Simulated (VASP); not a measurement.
# Al (I4mm) in VASP: single point with PBEsol

Aim: the single point of Al with PBEsol.

All numbers are computed with VASP 6.6.1; they aren't measurements. Logs are shortened: lines on timing, memory, paths and dates and some standing lists are left out, and cuts for length are marked.

## (1) The cell of the first run

The structure is tetragonal, space group I4mm (No. 107). The conventional cell has a = 6.426 Å, b = 6.426 Å, c = 6.426 Å, α = 90.00°, β = 90.00°, γ = 90.00°. Al (site symmetry 4mm) has 14 Al at 2.70 to 3.36 Å within 3.6 Å. Within 3.6 Å of Al (site symmetry m) lie 14 Al at 2.70 to 3.21 Å. Within 3.7 Å of Al (site symmetry 2mm) lie 14 Al at 2.78 to 3.22 Å. Al (site symmetry 4mm) has 14 Al at 2.78 to 3.36 Å within 3.7 Å.

## (2) Single point, PBEsol (atom 1 (Al) moved by (+0.000, -0.150) A along [1 1 0] and z)

File INCAR:

```
PREC = Accurate ; ENCUT = 520
EDIFF = 1E-7 ; ISMEAR = 0
SIGMA = 0.15 ; LREAL = False
LASPH = True ; NELM = 60
ALGO = Fast ; ISIF = 2
LWAVE = False ; LCHARG = False
GGA = PS ; NBANDS = 22
```

File KPOINTS:

```
regular mesh
0
Gamma
  14 14 14
```

File POSCAR:

```
Al
1.0
   -3.2128780077     -3.2128780077      3.2128780077
    3.2128780077     -3.2128780077     -3.2128780077
    3.2128780077      3.2128780077      3.2128780077
Al
8
Direct
    0.4766564433      0.5000000000     -0.0233435567
    0.0000000000      0.5000000000      0.0000000000
    0.5000000000      0.0000000000      0.0000000000
    0.0000000000      0.0000000000      0.0000000000
    0.5000000000      0.5000000000      0.5000000000
    0.0000000000      0.5000000000      0.5000000000
    0.5000000000      0.0000000000      0.5000000000
    0.0000000000      0.0000000000      0.5000000000
```

Potentials or basis: VASP PAW PBE potentials, release 64 (Al).

Command:

```console
cat potpaw_PBE.64/Al/POTCAR > POTCAR
mpirun -np 1 vasp_std > vasp.out
```

OUTCAR:

```text
PREC = Accurate
   ENCUT = 520
   EDIFF = 1E-7
   ISMEAR = 0
   LREAL = False
   LASPH = True
   NELM = 60
   ISIF = 2
   GGA = PS

 ion  position               nearest neighbor table
   1  0.477  0.500  0.977-   2 2.70   3 2.70   5 2.70   8 2.70   2 2.87   5 2.87   3 2.87   8 2.87
                             6 3.06   4 3.22   4 3.22   7 3.22   7 3.22   6 3.36
   2  0.000  0.500  0.000-   1 2.70   4 2.78   6 2.78   7 2.78   6 2.78   4 2.78   7 2.78   1 2.87
                             5 3.21   8 3.21   8 3.21   5 3.21   3 3.21   3 3.21
   3  0.500  0.000  0.000-   1 2.70   6 2.78   7 2.78   7 2.78   4 2.78   4 2.78   6 2.78   1 2.87
                             5 3.21   5 3.21   8 3.21   8 3.21   2 3.21   2 3.21
   4  0.000  0.000  0.000-   2 2.78   3 2.78   5 2.78   8 2.78   8 2.78   2 2.78   3 2.78   5 2.78
                             6 3.21   7 3.21   7 3.21   6 3.21   1 3.22   1 3.22
   5  0.500  0.500  0.500-   1 2.70   4 2.78   6 2.78   7 2.78   7 2.78   6 2.78   4 2.78   1 2.87
                             2 3.21   3 3.21   8 3.21   2 3.21   8 3.21   3 3.21
   6  0.000  0.500  0.500-   2 2.78   3 2.78   5 2.78   8 2.78   2 2.78   8 2.78   5 2.78   3 2.78
                             1 3.06   4 3.21   7 3.21   7 3.21   4 3.21   1 3.36
   7  0.500  0.000  0.500-   2 2.78   3 2.78   5 2.78   8 2.78   3 2.78   5 2.78   8 2.78   2 2.78
                             6 3.21   4 3.21   6 3.21   4 3.21   1 3.22   1 3.22
   8  0.000  0.000  0.500-   1 2.70   4 2.78   6 2.78   7 2.78   4 2.78   6 2.78   7 2.78   1 2.87
                             3 3.21   2 3.21   2 3.21   3 3.21   5 3.21   5 3.21

  LATTYP: Found a body centered cubic cell.
 ALAT       =     6.4257560154

  Lattice vectors:

 A1 = (  -3.2128780077,  -3.2128780077,   3.2128780077)
 A2 = (   3.2128780077,  -3.2128780077,  -3.2128780077)
 A3 = (   3.2128780077,   3.2128780077,   3.2128780077)

Analysis of symmetry for initial positions (statically):
=====================================================================
 Subroutine PRICEL returns:
 Original cell was already a primitive cell.

 Routine SETGRP: Setting up the symmetry group for a
 body centered cubic supercell.

 Subroutine GETGRP returns: Found  8 space group operations
 (whereof  4 operations were pure point group operations)
 out of a pool of 48 trial point group operations.

The static configuration has the point symmetry C_2v.
 The point group associated with its full space group is C_4v.

Analysis of symmetry for dynamics (positions and initial velocities):
=====================================================================
 Subroutine PRICEL returns:
 Original cell was already a primitive cell.

 Routine SETGRP: Setting up the symmetry group for a
 body centered cubic supercell.

 Subroutine GETGRP returns: Found  8 space group operations
 (whereof  4 operations were pure point group operations)
 out of a pool of 48 trial point group operations.

The dynamic configuration has the point symmetry C_2v.
 The point group associated with its full space group is C_4v.

 Subroutine INISYM returns: Found  8 space group operations
 (whereof  4 operations are pure point group operations),
 and found     1 'primitive' translations

----------------------------------------------------------------------------------------

                                     Primitive cell

  volume of cell :     132.6608

  direct lattice vectors                    reciprocal lattice vectors
    -3.212878008 -3.212878008  3.212878008     0.000000000 -0.155623711  0.155623711
     3.212878008 -3.212878008 -3.212878008     0.155623711 -0.155623711  0.000000000
     3.212878008  3.212878008  3.212878008     0.155623711  0.000000000  0.155623711

  length of vectors
     5.564867948  5.564867948  5.564867948     0.220085163  0.220085163  0.220085163

  position of ions in fractional coordinates (direct lattice)
     0.476656443  0.500000000  0.976656443
     0.000000000  0.500000000  0.000000000
     0.500000000  0.000000000  0.000000000
     0.000000000  0.000000000  0.000000000
     0.500000000  0.500000000  0.500000000
     0.000000000  0.500000000  0.500000000
     0.500000000  0.000000000  0.500000000
     0.000000000  0.000000000  0.500000000

  ion indices of the primitive-cell ions
   primitive index   ion index
                 1           1
                 2           2
                 3           3
                 4           4
                 5           5
                 6           6
                 7           7
                 8           8

----------------------------------------------------------------------------------------

 KPOINTS: regular mesh

Automatic generation of k-mesh.
 Grid dimensions read from file:
 generate k-points for:   14   14   14

 Generating k-lattice:

  Cartesian coordinates                     Fractional coordinates (reciprocal lattice)
     0.000000000 -0.011115979  0.011115979     0.071428571  0.000000000  0.000000000
     0.011115979 -0.011115979  0.000000000     0.000000000  0.071428571  0.000000000
     0.011115979  0.000000000  0.011115979     0.000000000  0.000000000  0.071428571

  Length of vectors
     0.015720369  0.015720369  0.015720369

  Shift w.r.t. Gamma in fractional coordinates (k-lattice)
     0.000000000  0.000000000  0.000000000

 Subroutine IBZKPT returns following result:
 ===========================================

 Found    244 irreducible k-points:

 Following reciprocal coordinates:
            Coordinates               Weight
  0.000000  0.000000  0.000000      1.000000
  0.071429  0.000000  0.000000      8.000000
  0.000000  0.071429  0.000000      4.000000
  0.142857  0.000000  0.000000      8.000000
  0.000000  0.142857  0.000000      4.000000
  0.214286  0.000000  0.000000      8.000000
[... 16 lines left out ...]
  0.071429 -0.000000  0.214286     16.000000
  0.285714  0.071429  0.000000     16.000000
 [... further k-points ...]
   k-points           NKPTS =    244   k-points in BZ     NKDIM =    244   number of bands    NBANDS=     22
   number of dos      NEDOS =    301   number of ions     NIONS =      8
   total plane-waves  NPLWV =  74088
   dimension x,y,z NGX =    42 NGY =   42 NGZ =   42
   dimension x,y,z NGXF=    84 NGYF=   84 NGZF=   84
   ions per type =               8
   NGX,Y,Z   is equivalent  to a cutoff of  12.55, 12.55, 12.55 a.u.
   NGXF,Y,Z  is equivalent  to a cutoff of  25.09, 25.09, 25.09 a.u.
 SYSTEM =  unknown system
   PREC   = accura    normal or accurate (medium, high low for compatibility)
   ISTART =      0    job   : 0-new  1-cont  2-samecut
   ICHARG =      2    charge: 1-file 2-atom 10-const
   ISPIN  =      1    spin polarized calculation?
   LNONCOLLINEAR =      F non collinear calculations
   LSORBIT =      F    spin-orbit coupling
   LASPH  =      T    aspherical Exc in radial PAW
   ENCUT  =  520.0 eV  38.22 Ry    6.18 a.u.  10.35 10.35 10.35*2*pi/ulx,y,z
   NELM   =     60;   NELMIN=  2; NELMDL= -5     # of ELM steps
   EDIFF  = 0.1E-06   stopping-criterion for ELM
   LREAL  =      F    real-space projection
   EDIFFG = 0.1E-05   stopping-criterion for IOM
   NSW    =      0    number of steps for IOM
   IBRION =     -1    ionic relax: 0-MD 1-quasi-New 2-CG
   NFREE  =      0    steps in history (QN), initial steepest desc. (CG)
   ISIF   =      2    stress and relaxation
   ISYM   =      2    0-nonsym 1-usesym 2-fastsym
   POTIM  = 0.5000    time-step for ionic-motion
   TEBEG  =    0.0;   TEEND  =   0.0 temperature during run
   PSTRESS=    0.0 pullay stress
   NELECT =      24.0000    total number of electrons
   NUPDOWN=      -1.0000    fix difference up-down
   EMIN   =  10.00;   EMAX   =-10.00  energy-range for DOS
   EFERMI =   0.00;   METHOD = LEGACY
   ISMEAR =     0;   SIGMA  =   0.15  broadening in eV -4-tet -1-fermi 0-gaus
   EFERMI_NEDOS =   21; number of points for ismear=-14 and -15
   IALGO  =     68    algorithm
   IMIX   =      4    mixing-type and parameters
     AMIX     =   0.40;   BMIX     =  1.00
     AMIX_MAG =   1.60;   BMIX_MAG =  1.00
  volume/ion in A,a.u.               =      16.58       111.90
  Fermi-wavevector in a.u.,A,eV,Ry     =   0.925901  1.749698 11.664164  0.857292
  Thomas-Fermi vector in A             =   2.051805
   LORBIT       =      0    0 simple, 1 ext, 2 COOP (PROOUT), +10 PAW based schemes
   GGA     = PS    functional components
   LHFCALC =     F    Hartree Fock is set to
   AEXX    =    0.0000 exact exchange contribution
   IVDW    =     0    specifies the selected vdW correction
   LEPSILON=     F    determine dielectric tensor
   LRPA    =     F    only Hartree local field effects (RPA)
 non-spin polarized calculation
 RMM-DIIS sequential band-by-band and
 Gauss-broadening in eV      SIGMA  =   0.15
  energy-cutoff  :      520.00
  volume of cell :      132.66
 maximum number of plane-waves:      3592
 NGX is ok and might be reduce to    42

 number of electron      23.9999999 magnetization

 Free energy of the ion-electron system (eV)
  ---------------------------------------------------
  ext. energy  EPLUGINS =         0.00000000
  ---------------------------------------------------
  free energy    TOTEN  =       -31.92386760 eV

  energy without entropy =      -31.88574470  energy(sigma->0) =      -31.90480615

 E-fermi :   7.8868     XC(G=0): -10.2411

 val. band max:        7.8851947543   @ k =   0.2143   0.0714   0.2857
 cond. band min:       7.8885246567   @ k =   0.2857   0.2143   0.0714
 fundamental gap:      0.0033299023
 Fermi energy:         7.8868059741

 k-point     1 :       0.0000    0.0000    0.0000
  band No.  band energies     occupation
      1      -3.1988      2.00000
      2       3.4768      2.00000
      3       3.5585      2.00000
      4       3.5585      2.00000
      5       3.5935      2.00000
      6       3.5993      2.00000
[... 14 lines left out ...]
     21      15.9250      0.00000
     22      15.9924      0.00000
[... 552 lines left out ...]
  band No.  band energies     occupation
      1      -2.4338      2.00000
      2       0.0919      2.00000
      3       1.5799      2.00000
      4       2.0913      2.00000
      5       2.5619      2.00000
      6       3.0693      2.00000
[... 14 lines left out ...]
     21      12.3564      0.00000
     22      12.7229      0.00000

 [... further k-points ...]

------------------------ aborting loop because EDIFF is reached ----------------------------------------

  FORCE on cell =-STRESS in cart. coord.  units (eV):
  Direction    XX          YY          ZZ          XY          YZ          ZX
  --------------------------------------------------------------------------------------
  -------------------------------------------------------------------------------------
  Total        0.2204057      0.2204057      0.0735477      0.0000000      0.0000000      0.0000000
  in kB        2.6618936      2.6618936      0.8882537      0.0000000      0.0000000      0.0000000
  external PRESSURE =       2.0706803 kB  Pullay stress =       0.0000000 kB

 VOLUME and BASIS-vectors are now :
 -----------------------------------------------------------------------------
  energy-cutoff  :      520.00
  volume of cell :      132.66
      direct lattice vectors                 reciprocal lattice vectors
    -3.212878008 -3.212878008  3.212878008     0.000000000 -0.155623711  0.155623711
     3.212878008 -3.212878008 -3.212878008     0.155623711 -0.155623711  0.000000000
     3.212878008  3.212878008  3.212878008     0.155623711  0.000000000  0.155623711

 POSITION                                       TOTAL-FORCE (eV/Angst)
 -----------------------------------------------------------------------------------
      3.21288      0.00000      3.06288        -0.000000      0.000000      0.641765
      1.60644     -1.60644     -1.60644         0.211062      0.211062     -0.145621
     -1.60644     -1.60644      1.60644         0.211062     -0.211062     -0.145621
      0.00000      0.00000      0.00000        -0.000000      0.000000     -0.014730
      1.60644     -1.60644      1.60644        -0.211062     -0.211062     -0.145621
      3.21288      0.00000      0.00000        -0.000000      0.000000     -0.029820
      0.00000      0.00000      3.21288        -0.000000      0.000000     -0.014730
      1.60644      1.60644      1.60644        -0.211062      0.211062     -0.145621
 -----------------------------------------------------------------------------------
    total drift:                                0.000000     -0.000000      0.000001

  FREE ENERGIE OF THE ION-ELECTRON SYSTEM (eV)
  ---------------------------------------------------
  free  energy   TOTEN  =       -31.9238675989 eV

  energy  without entropy=      -31.8857447029  energy(sigma->0) =      -31.90480615
```

Wall time 13 min (1 thread of Intel Xeon Platinum 8488C (Sapphire Rapids), shared host); peak memory 0.59 GiB.

Results:

```
Free energy            : -31.9239 eV
Pressure               : 0.2 GPa
Largest force          : 0.642 eV/Å
Band gap on the k mesh : zero (bands 12 and 13 overlap by 5.32 eV)
```

Forces on the atoms (eV/Å):
```
Al   0.000  0.000  0.642
Al   0.211  0.211 -0.146
Al   0.211 -0.211 -0.146
Al   0.000  0.000 -0.015
Al  -0.211 -0.211 -0.146
Al   0.000  0.000 -0.030
Al   0.000  0.000 -0.015
Al  -0.211  0.211 -0.146
```

Levels at points of the mesh, in eV from the Fermi level:
```tsv
k point	band 10	band 11	band 12	band 13	band 14	band 15
(0.00, 0.00, 0.00)	-3.84	-3.81	-3.81	-3.72	1.86	1.86
(0.50, 0.00, 0.00)	-2.05	0.61	0.64	0.75	0.79	1.27
(0.00, 0.50, 0.00)	-2.12	0.54	0.66	0.74	0.85	1.29
(0.50, 0.50, 0.50)	-0.96	-0.87	-0.87	0.37	0.38	4.77
```

Caveat: the cell differs from its parent crystal (atom 1 (Al) moved by (+0.000, -0.150) A along [1 1 0] and z); the PAW data sets were made with another functional, which shifts forces and pressure a little.
